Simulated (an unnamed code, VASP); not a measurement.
**NbSiO4: VASP beside the unnamed code**

The input INCAR:

```
ALGO     = Normal         # electronic algorithm
EDIFF    = 1E-6           # SCF threshold, eV
EDIFFG   = -0.01          # ionic threshold
ENCUT    = 600            # plane-wave cutoff, eV
GGA      = PE             # functional
IBRION   = 2              # ionic algorithm
ISIF     = 3              # what is computed and relaxed
ISMEAR   = 0              # smearing method
LASPH    = T              # aspherical terms in the spheres
LCHARG   = F              # write CHGCAR
LREAL    = F              # projectors in reciprocal space
LWAVE    = F              # write WAVECAR
NELM     = 100            # most SCF steps
NSW      = 100            # ionic steps
PREC     = Accurate       # precision mode
SIGMA    = 0.1            # smearing width, eV
```

The input KPOINTS:

```
k-points
0
Gamma
  12 12 8
```

POSCAR

```
NbSiO4
1.0
    3.6268803473      0.0000000000      0.0000000000
   -1.8134401736      3.1409705172      0.0000000000
    0.0000000000      0.0000000000      5.0688295800
Nb Si O
1 1 4
Direct
    0.0000000000      0.0000000000      0.5000000000
    0.0000000000      0.0000000000      0.0000000000
    0.3333333333      0.6666666667      0.7257551309
    0.3333333333      0.6666666667      0.2742448691
    0.6666666667      0.3333333333      0.7257551309
    0.6666666667      0.3333333333      0.2742448691
```

Input for the unnamed code:

```yaml
crystal:
  lattice:
    - [3.6268803473, 0.0, 0.0]
    - [-1.8134401736, 3.1409705172, 0.0]
    - [0.0, 0.0, 5.06882958]
  atoms:
    - { symbol: Nb, position: [0.0, 0.0, 0.5] }
    - { symbol: Si, position: [0.0, 0.0, 0.0] }
    - { symbol: O, position: [0.3333333333, 0.6666666667, 0.7257551309] }
    - { symbol: O, position: [0.3333333333, 0.6666666667, 0.2742448691] }
    - { symbol: O, position: [0.6666666667, 0.3333333333, 0.7257551309] }
    - { symbol: O, position: [0.6666666667, 0.3333333333, 0.2742448691] }
basis:
  ecutwfc: 420
kpoints:
  mp_grid: { grid: [12, 12, 8] }
hamiltonian:
  xc: pbe
scf:
  occupations: { method: gaussian, width: 0.1 }
output:
  forces: true
  stress: true
  eigenvalues: true
  write_density: true
  write_potential: true
  elf: true
  volumetric_format: npy
relax:
  adjacent_minimum: "off"
  f_tol: 0.01
  max_steps: 80
  cell: { stress_tol: 0.05 }
```

Change from the starting cell: species swapped into the TiCrB4 type (P6/mmm, No. 191).

Alike in both runs: task relaxation of cell and atoms; functional PBE; k mesh 12 × 12 × 8; occupations gaussian, width 0.1 eV; no spin polarisation.

|  | VASP | unnamed code |
| --- | --- | --- |
| version | VASP 6.6.1 | unnamed code |
| potentials or method | VASP PAW PBE potentials, release 64 (Nb_sv, Si, O) | scalar-relativistic, plane waves, PAW |
| plane-wave cutoff (eV) | 600 | 420 |
| valence electrons in the cell | 41 | 41 |

The unnamed code gave:

- gap on the k mesh at the Fermi level, each at its own relaxed structure (eV): none
- relaxed volume (Å³/atom): 9.68
- relaxed length of the cell vector where the two differ most in proportion (Å): 5.116

**Question.** Which values does VASP return?

**Answer.** gap on the k mesh at the Fermi level, each at its own relaxed structure (eV): none; relaxed volume (Å³/atom): 9.67; relaxed length of the cell vector where the two differ most in proportion (Å): 5.111.

A gap of «none» marks a metal or a gap that the smearing closes.

Cost of the runs:

|  | VASP | unnamed code |
| --- | --- | --- |
| wall time | not given | 120 s |
| run on | 1 core | 1 thread |
| processor | Intel Xeon 6975P-C (Granite Rapids) | Intel Xeon at 2.5 GHz (Skylake/Cascade Lake) |
| launch command | `mpirun -np 1 vasp_std > vasp.out` | `dft run input.yaml --threads 1 --pin off --max-ram 2560MiB --backend cpu --events-out ev --progress --plain --runs-dir out` |

Each run was timed once on a shared host, so it is rough. The unnamed code's time covers its whole relaxation, of 7 steps. The unnamed code was a development build.
